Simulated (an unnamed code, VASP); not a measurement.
## One calculation of BaTaH4, two programs

```
Ba Ta H
1.0
     3.26658    0.00000    0.00000
     0.00000    3.83456    0.00000
     0.00000    0.00000    6.06152
Ba Ta H
1 1 4
Direct
  0.00000 0.00000 0.96030
  0.50000 0.00000 0.55092
  0.00000 0.50000 0.68112
  0.50000 0.50000 0.11963
  0.50000 0.50000 0.79532
  0.00000 0.50000 0.39270
```

Alike in both runs: task relaxation of cell and atoms; functional PBE; k mesh 6 × 4 × 4; occupations gaussian, width 0.1 eV; no spin polarisation.

|  | VASP | unnamed code |
| --- | --- | --- |
| version | VASP 6.6.1 | unnamed code |
| potentials or method | VASP PAW PBE potentials, release 64 (Ba_sv, Ta_sv_GW, H) | scalar-relativistic, plane waves, PAW |
| plane-wave cutoff (eV) | 500 | 420 |
| valence electrons in the cell | 27 | 27 |

|  | VASP | unnamed code | unnamed code less VASP |
| --- | --- | --- | --- |
| gap on the k mesh at the Fermi level, each at its own relaxed structure (eV) | none | none | - |
| relaxed volume (Å³/atom) | 11.52 | 11.30 | -0.217 |
| relaxed length of the cell vector where the two differ most in proportion (Å) | 3.075 | 3.054 | -0.0210 |

A gap of «none» marks a metal or a gap that the smearing closes.

The k mesh is coarse, so the values compare programs but aren't converged. Spin-orbit coupling is off throughout.

Cost of the runs:

|  | VASP | unnamed code |
| --- | --- | --- |
| wall time | not given | 122 s |
| run on | 1 core | 1 thread |
| processor | AMD EPYC 9R45 (Zen 5) | Intel Xeon at 2.5 GHz (Skylake/Cascade Lake) |
| launch command | `mpirun -np 1 vasp_std > vasp.out` | `dft run input.yaml --threads 1 --pin off --max-ram 2560MiB --backend cpu --events-out ev --progress --plain --runs-dir out` |

Each time is that of a single run on a shared host, so it is rough. The unnamed code's time covers its whole relaxation, of 11 steps. The unnamed code was a development build. These times show the scale of the cost.
